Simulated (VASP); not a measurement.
# Al3Ni2 (P-1) in VASP: single point with PBEsol

Aim: the single point of Al3Ni2 with PBEsol.

Program: VASP 6.6.1. These are calculated values, not measurements. Logs are shortened: lines on timing, memory, paths and dates and some standing lists are left out, and cuts for length are marked.

### 1 The cell of the first run

The typed cell holds 5 atoms: a = 4.003 Å, b = 4.003 Å, c = 4.862 Å, α = 90.86°, β = 88.28°, γ = 120.00°.

### 2 Single point, PBEsol (shear of c along a, cell held: +3.0 %, then relaxed in part)

Input file INCAR:

```
PREC = Accurate
ENCUT = 520
EDIFF = 1E-6
ISMEAR = 0
SIGMA = 0.1
LREAL = F
LASPH = T
NELM = 80
ALGO = Fast
ISIF = 2
LWAVE = F
LCHARG = F
GGA = PS
NBANDS = 22
```

Input file KPOINTS:

```
regular mesh
0
Gamma
  12 12 8
```

Input file POSCAR:

```
Al3Ni2
1.0
    4.0031396444      0.0000000000      0.0000000000
   -2.0015698222      3.4668206269      0.0000000000
    0.1457839384      0.0000000000      4.8594646131
Al Ni
3 2
Direct
    0.0000000000      0.0000000000      0.0000000000
    0.3344059489      0.6669441051      0.6477925378
    0.6655940511      0.3330558949      0.3522074622
    0.3318053058      0.6667265193      0.1455481619
    0.6681946942      0.3332734807      0.8544518381
```

Potentials or basis: VASP PAW PBE potentials, release 64 (Al, Ni).

Run with:

```
> cat potpaw_PBE.64/Al/POTCAR potpaw_PBE.64/Ni/POTCAR > POTCAR
> mpirun -np 1 vasp_std > vasp.out
```

OUTCAR:

```text
PREC = Accurate
   ENCUT = 520
   EDIFF = 1E-6
   ISMEAR = 0
   LREAL = F
   LASPH = T
   NELM = 80
   ISIF = 2
   GGA = PS

 ion  position               nearest neighbor table
   1  0.000  0.000  0.000-   5 2.40   4 2.40   5 2.42   4 2.42   4 2.43   5 2.43   2 2.84   3 2.84
                             2 2.88   3 2.88   2 2.91   3 2.91
   2  0.334  0.667  0.648-   4 2.42   4 2.44   5 2.49   5 2.52   5 2.55   3 2.69   3 2.72   3 2.76
                             1 2.84   1 2.88   1 2.91
   3  0.666  0.333  0.352-   5 2.42   5 2.44   4 2.49   4 2.52   4 2.55   2 2.69   2 2.72   2 2.76
                             1 2.84   1 2.88   1 2.91
   4  0.332  0.667  0.146-   1 2.40   1 2.42   2 2.42   1 2.43   2 2.44   3 2.49   3 2.52   3 2.55
                             5 2.69   5 2.71   5 2.73
   5  0.668  0.333  0.854-   1 2.40   1 2.42   3 2.42   1 2.43   3 2.44   2 2.49   2 2.52   2 2.55
                             4 2.69   4 2.71   4 2.73

  LATTYP: Found a base centered monoclinic cell.
 ALAT       =     4.0031396444
 B/A-ratio  =     1.7320508075
 C/A-ratio  =     1.2144594774
 COS(beta)  =    -0.0299865091

  Lattice vectors:

 A1 = (  -2.0015698222,   3.4668206269,   0.0000000000)
 A2 = (  -2.0015698222,  -3.4668206269,   0.0000000000)
 A3 = (   0.1457839384,   0.0000000000,   4.8594646131)

Analysis of symmetry for initial positions (statically):
=====================================================================
 Subroutine PRICEL returns:
 Original cell was already a primitive cell.

 Routine SETGRP: Setting up the symmetry group for a
 base centered monoclinic supercell.

 Subroutine GETGRP returns: Found  2 space group operations
 (whereof  2 operations were pure point group operations)
 out of a pool of  4 trial point group operations.

The static configuration has the point symmetry S_2 .

Analysis of symmetry for dynamics (positions and initial velocities):
=====================================================================
 Subroutine PRICEL returns:
 Original cell was already a primitive cell.

 Routine SETGRP: Setting up the symmetry group for a
 base centered monoclinic supercell.

 Subroutine GETGRP returns: Found  2 space group operations
 (whereof  2 operations were pure point group operations)
 out of a pool of  4 trial point group operations.

The dynamic configuration has the point symmetry S_2 .

 Subroutine INISYM returns: Found  2 space group operations
 (whereof  2 operations are pure point group operations),
 and found     1 'primitive' translations

----------------------------------------------------------------------------------------

                                     Primitive cell

  volume of cell :      67.4405

  direct lattice vectors                    reciprocal lattice vectors
     4.003139644  0.000000000  0.000000000     0.249803926  0.144224364 -0.007494118
    -2.001569822  3.466820627  0.000000000     0.000000000  0.288448728  0.000000000
     0.145783938  0.000000000  4.859464613     0.000000000  0.000000000  0.205783986

  length of vectors
     4.003139644  4.003139644  4.861650880     0.288546063  0.288448728  0.205783986

  position of ions in fractional coordinates (direct lattice)
     0.000000000  0.000000000  0.000000000
     0.334405949  0.666944105  0.647792538
     0.665594051  0.333055895  0.352207462
     0.331805306  0.666726519  0.145548162
     0.668194694  0.333273481  0.854451838

  ion indices of the primitive-cell ions
   primitive index   ion index
                 1           1
                 2           2
                 3           3
                 4           4
                 5           5

----------------------------------------------------------------------------------------

 KPOINTS: regular mesh

Automatic generation of k-mesh.
 Grid dimensions read from file:
 generate k-points for:   12   12    8

 Generating k-lattice:

  Cartesian coordinates                     Fractional coordinates (reciprocal lattice)
     0.020816994  0.012018697 -0.000624510     0.083333333 -0.000000000  0.000000000
     0.000000000  0.024037394  0.000000000     0.000000000  0.083333333  0.000000000
     0.000000000  0.000000000  0.025722998     0.000000000  0.000000000  0.125000000

  Length of vectors
     0.024045505  0.024037394  0.025722998

  Shift w.r.t. Gamma in fractional coordinates (k-lattice)
     0.000000000  0.000000000  0.000000000

 Subroutine IBZKPT returns following result:
 ===========================================

 Found    580 irreducible k-points:

 Following reciprocal coordinates:
            Coordinates               Weight
  0.000000  0.000000  0.000000      1.000000
  0.083333 -0.000000  0.000000      2.000000
 -0.083333  0.083333 -0.000000      2.000000
  0.166667 -0.000000  0.000000      2.000000
 -0.166667  0.166667 -0.000000      2.000000
  0.250000 -0.000000  0.000000      2.000000
[... 16 lines left out ...]
  0.416667  0.083333  0.000000      2.000000
 -0.416667  0.500000  0.000000      2.000000
 [... further k-points ...]
   k-points           NKPTS =    580   k-points in BZ     NKDIM =    580   number of bands    NBANDS=     22
   number of dos      NEDOS =    301   number of ions     NIONS =      5
   total plane-waves  NPLWV =  32400
   dimension x,y,z NGX =    30 NGY =   30 NGZ =   36
   dimension x,y,z NGXF=    60 NGYF=   60 NGZF=   72
   ions per type =               3   2
   NGX,Y,Z   is equivalent  to a cutoff of  12.46, 12.46, 12.31 a.u.
   NGXF,Y,Z  is equivalent  to a cutoff of  24.92, 24.92, 24.62 a.u.
 SYSTEM =  unknown system
   PREC   = accura    normal or accurate (medium, high low for compatibility)
   ISTART =      0    job   : 0-new  1-cont  2-samecut
   ICHARG =      2    charge: 1-file 2-atom 10-const
   ISPIN  =      1    spin polarized calculation?
   LNONCOLLINEAR =      F non collinear calculations
   LSORBIT =      F    spin-orbit coupling
   LASPH  =      T    aspherical Exc in radial PAW
   ENCUT  =  520.0 eV  38.22 Ry    6.18 a.u.   7.44  7.44  9.04*2*pi/ulx,y,z
   NELM   =     80;   NELMIN=  2; NELMDL= -5     # of ELM steps
   EDIFF  = 0.1E-05   stopping-criterion for ELM
   LREAL  =      F    real-space projection
   EDIFFG = 0.1E-04   stopping-criterion for IOM
   NSW    =      0    number of steps for IOM
   IBRION =     -1    ionic relax: 0-MD 1-quasi-New 2-CG
   NFREE  =      0    steps in history (QN), initial steepest desc. (CG)
   ISIF   =      2    stress and relaxation
   ISYM   =      2    0-nonsym 1-usesym 2-fastsym
   POTIM  = 0.5000    time-step for ionic-motion
   TEBEG  =    0.0;   TEEND  =   0.0 temperature during run
   PSTRESS=    0.0 pullay stress
   NELECT =      29.0000    total number of electrons
   NUPDOWN=      -1.0000    fix difference up-down
   EMIN   =  10.00;   EMAX   =-10.00  energy-range for DOS
   EFERMI =   0.00;   METHOD = LEGACY
   ISMEAR =     0;   SIGMA  =   0.10  broadening in eV -4-tet -1-fermi 0-gaus
   EFERMI_NEDOS =   21; number of points for ismear=-14 and -15
   IALGO  =     68    algorithm
   IMIX   =      4    mixing-type and parameters
     AMIX     =   0.40;   BMIX     =  1.00
     AMIX_MAG =   1.60;   BMIX_MAG =  1.00
  volume/ion in A,a.u.               =      13.49        91.02
  Fermi-wavevector in a.u.,A,eV,Ry     =   1.235665  2.335068 20.774291  1.526867
  Thomas-Fermi vector in A             =   2.370305
   LORBIT       =      0    0 simple, 1 ext, 2 COOP (PROOUT), +10 PAW based schemes
   GGA     = PS    functional components
   LHFCALC =     F    Hartree Fock is set to
   AEXX    =    0.0000 exact exchange contribution
   IVDW    =     0    specifies the selected vdW correction
   LEPSILON=     F    determine dielectric tensor
   LRPA    =     F    only Hartree local field effects (RPA)
 non-spin polarized calculation
 RMM-DIIS sequential band-by-band and
 Gauss-broadening in eV      SIGMA  =   0.10
  energy-cutoff  :      520.00
  volume of cell :       67.44
 maximum number of plane-waves:      1835
 NGX is ok and might be reduce to    30
   NGX = 15   NGY = 15   NGZ = 19

 number of electron      28.9999994 magnetization

 Free energy of the ion-electron system (eV)
  ---------------------------------------------------
  ext. energy  EPLUGINS =         0.00000000
  ---------------------------------------------------
  free energy    TOTEN  =       -27.65032465 eV

  energy without entropy =      -27.64332265  energy(sigma->0) =      -27.64682365

 E-fermi :   8.4951     XC(G=0): -11.3628

 val. band max:        8.4903833685   @ k =  -0.1667   0.3333  -0.3750
 cond. band min:       8.4964475652   @ k =   0.0833   0.1667   0.5000
 fundamental gap:      0.0060641967
 Fermi energy:         8.4950709735

 k-point     1 :       0.0000    0.0000    0.0000
  band No.  band energies     occupation
      1      -2.0653      2.00000
      2       3.2754      2.00000
      3       3.6668      2.00000
      4       4.9112      2.00000
      5       4.9260      2.00000
      6       5.4897      2.00000
[... 14 lines left out ...]
     21      15.4377      0.00000
     22      15.4729      0.00000

 k-point     2 :       0.0833   -0.0000    0.0000
  band No.  band energies     occupation
      1      -1.9781      2.00000
      2       3.3250      2.00000
      3       3.7000      2.00000
      4       4.8876      2.00000
      5       4.9465      2.00000
      6       5.4460      2.00000
[... 14 lines left out ...]
     21      15.0251      0.00000
     22      15.3250      0.00000

 k-point     3 :      -0.0833    0.0833   -0.0000
  band No.  band energies     occupation
      1      -1.9782      2.00000
      2       3.3254      2.00000
      3       3.7026      2.00000
      4       4.8702      2.00000
      5       4.9590      2.00000
      6       5.4513      2.00000
[... 14 lines left out ...]
     21      14.7323      0.00000
     22      14.9222      0.00000
[... 476 lines left out ...]
 k-point    23 :       0.4167    0.0833    0.0000
  band No.  band energies     occupation
      1       0.4949      2.00000
      2       1.5211      2.00000
      3       3.8166      2.00000
      4       4.7917      2.00000
      5       5.3228      2.00000
      6       5.5451      2.00000
[... 14 lines left out ...]
     21      15.5490      0.00000
     22      15.9020      0.00000

 k-point    24 :      -0.4167    0.5000    0.0000
  band No.  band energies     occupation
      1       0.4911      2.00000
      2       1.5325      2.00000
      3       3.6998      2.00000
      4       4.9307      2.00000
      5       5.3029      2.00000
      6       5.5597      2.00000
[... 14 lines left out ...]
     21      15.5159      0.00000
     22      15.9484      0.00000

 [... further k-points ...]

------------------------ aborting loop because EDIFF is reached ----------------------------------------

  FORCE on cell =-STRESS in cart. coord.  units (eV):
  Direction    XX          YY          ZZ          XY          YZ          ZX
  --------------------------------------------------------------------------------------
  -------------------------------------------------------------------------------------
  Total        0.1040040      0.0968626      0.1151684     -0.0001968      0.0115373     -1.2243577
  in kB        2.4708140      2.3011570      2.7360449     -0.0046763      0.2740898    -29.0869608
  external PRESSURE =       2.5026720 kB  Pullay stress =       0.0000000 kB

 VOLUME and BASIS-vectors are now :
 -----------------------------------------------------------------------------
  energy-cutoff  :      520.00
  volume of cell :       67.44
      direct lattice vectors                 reciprocal lattice vectors
     4.003139644  0.000000000  0.000000000     0.249803926  0.144224364 -0.007494118
    -2.001569822  3.466820627  0.000000000     0.000000000  0.288448728  0.000000000
     0.145783938  0.000000000  4.859464613     0.000000000  0.000000000  0.205783986

 POSITION                                       TOTAL-FORCE (eV/Angst)
 -----------------------------------------------------------------------------------
      0.00000      0.00000      0.00000         0.000000      0.000000      0.000000
      0.09818      2.31218      3.14792         0.001172     -0.000159      0.001566
      2.04918      1.15465      1.71154        -0.001172      0.000159     -0.001566
      0.01498      2.31142      0.70729         0.000634      0.000171      0.012519
      2.13237      1.15540      4.15218        -0.000634     -0.000171     -0.012519
 -----------------------------------------------------------------------------------
    total drift:                               -0.000000      0.000000      0.000000

  FREE ENERGIE OF THE ION-ELECTRON SYSTEM (eV)
  ---------------------------------------------------
  free  energy   TOTEN  =       -27.6503246453 eV

  energy  without entropy=      -27.6433226459  energy(sigma->0) =      -27.64682365
```

It took 20 min on 1 thread of Intel Xeon Platinum 8488C (Sapphire Rapids), shared host; peak memory 0.77 GiB.

Results:

* Free energy: -27.6503 eV
* Pressure: 0.3 GPa
* Largest force: 0.013 eV/Å
* Band gap on the k mesh: zero (an odd number of electrons rules out a gap without spin polarisation)

Forces on the atoms (eV/Å):
```
Al   0.000  0.000  0.000
Al   0.001  0.000  0.002
Al  -0.001  0.000 -0.002
Ni   0.001  0.000  0.013
Ni  -0.001  0.000 -0.013
```

Caveat: the cell differs from its parent crystal (shear of c along a, cell held: +3.0 %, then relaxed in part); the PAW data sets were made with another functional, which shifts forces and pressure a little.
